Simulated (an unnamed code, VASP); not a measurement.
Tl: VASP beside the unnamed code

```
Tl
1.0
     3.41634    0.00000    0.00000
    -1.70817    2.95863    0.00000
     0.00000    0.00000   11.23643
Tl
4
Cartesian
  0.0000 0.0000 0.0000
  0.0000 1.9724 2.8091
  0.0000 0.0000 5.6182
  1.7082 0.9862 8.4273
```

Alike in both runs: functional PBEsol; k mesh 15 × 15 × 4; occupations gaussian, width 0.1 eV; no spin polarisation.

The unnamed code relaxed the structure, and its values are those at the end. VASP's run is a single point on that final structure, the one shown.

|  | VASP | unnamed code |
| --- | --- | --- |
| version | VASP 6.6.1 | unnamed code |
| potentials or method | VASP PAW PBE potentials, release 64 (Tl_d) | scalar-relativistic, plane waves, PAW |
| plane-wave cutoff (eV) | 500 | 420 |
| valence electrons in the cell | 52 | 52 |

|  | VASP | unnamed code | unnamed code less VASP |
| --- | --- | --- | --- |
| gap on the k mesh at the Fermi level (eV) | none | none | - |
| pressure (GPa) | -0.1 | 0.0 | +0.06 |

VASP's potentials were made for PBE, not for PBEsol. A gap of «none» marks a metal or a gap that the smearing closes. With one functional, cell and mesh, what is left measures potentials, basis and numerics.

Spin-orbit coupling is off throughout.
